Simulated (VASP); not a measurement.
MoS2: single point with PBEsol+D3(BJ)

The system is MoS2, a slab with vacuum.

```
CELL_PARAMETERS angstrom
3.11688 0.00000 0.00000
-1.55844 2.69930 0.00000
0.00000 0.00000 25.08105
ATOMIC_POSITIONS crystal
S 0.33333 0.66667 0.56303
S 0.33333 0.66667 0.69018
Mo 0.66667 0.33333 0.62787
```

```yaml
Program: VASP 6.6.1
Task: single point
Functional: PBEsol
Dispersion: D3(BJ)
Potentials_or_basis: VASP PAW PBE potentials, release 64 (S, Mo_sv)
Cutoff: 400 eV
k_mesh: 12 × 12 × 1
Occupations: gaussian, width 0.04 eV
Spin: no spin polarisation
```

```json
{"Largest force": "1.028 eV/Å", "Band gap on the k mesh": "1.79 eV (least direct gap 1.95 eV)", "Dispersion energy per atom": "-0.249 eV"}
```

Forces on the atoms (eV/Å):
```
S    0.000  0.000  1.028
S    0.000  0.000 -0.082
Mo   0.000  0.000 -0.946
```

Levels at points of the mesh, in eV from the valence-band top:
| k point | band 11 | band 12 | band 13 | band 14 | band 15 | band 16 |
| --- | --- | --- | --- | --- | --- | --- |
| (0.00, 0.00, 0.00) | -1.29 | -1.29 | -0.29 | 2.87 | 2.87 | 3.15 |
| (0.50, 0.00, 0.00) | -2.10 | -0.76 | -0.71 | 2.50 | 2.92 | 3.87 |

Wall time 81 s on 1 thread of Intel Xeon 8259CL, on a shared host, peak memory 0.24 GiB.

Caveat: the PAW data sets were made with another functional, which shifts forces and pressure a little.
